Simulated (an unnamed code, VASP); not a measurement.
## One calculation of InSb, two programs

```
In Sb
1.0
    -0.02654    3.32411    3.35065
     3.32411   -0.02654    3.35065
     3.29757    3.29757    0.00000
In Sb
1 1
Cartesian
  0.0000 0.0000 -0.0081
  1.6488 1.6488 1.6834
```

Change from the starting cell: strained cell.

Alike in both runs: functional PBE; k mesh 10 × 10 × 10; occupations gaussian, width 0.1 eV; no spin polarisation.

The unnamed code relaxed the structure, and its values are those at the end. VASP's run is a single point on that final structure, the one shown.

|  | VASP | unnamed code |
| --- | --- | --- |
| version | VASP 6.6.1 | unnamed code |
| potentials or method | VASP PAW PBE potentials, release 64 (In_d, Sb), cutoff 500 eV | scalar-relativistic, plane waves, PAW |
| valence electrons in the cell | 18 | 28 |

|  | VASP | unnamed code | unnamed code less VASP |
| --- | --- | --- | --- |
| gap on the k mesh at the Fermi level (eV) | 0.08 | 0.08 | 0.000 |
| least direct gap on the mesh (eV) | 0.08 | 0.08 | 0.000 |
| pressure (GPa) | -0.5 | -0.5 | +0.02 |

The functional is the same, so the differences come from potentials, cutoffs and numerics. VASP's potentials hold 18 valence electrons a cell and the unnamed code's 28, so a difference there can come from the potentials and not from the codes. The unnamed code's warnings: stress scf threshold loose.

Spin-orbit coupling is off throughout.

Run times:

- unnamed code: 26 s of wall time on 2 threads of an Intel Xeon at 2.3 GHz, started by `dft run input.yaml --threads 2 --pin off --max-ram 6144MiB --backend cpu --events-out ev --progress --plain --runs-dir out`.

Each run was timed once on a shared host, so it is rough. The unnamed code's time covers its whole relaxation, of 4 steps. The unnamed code was a development build.
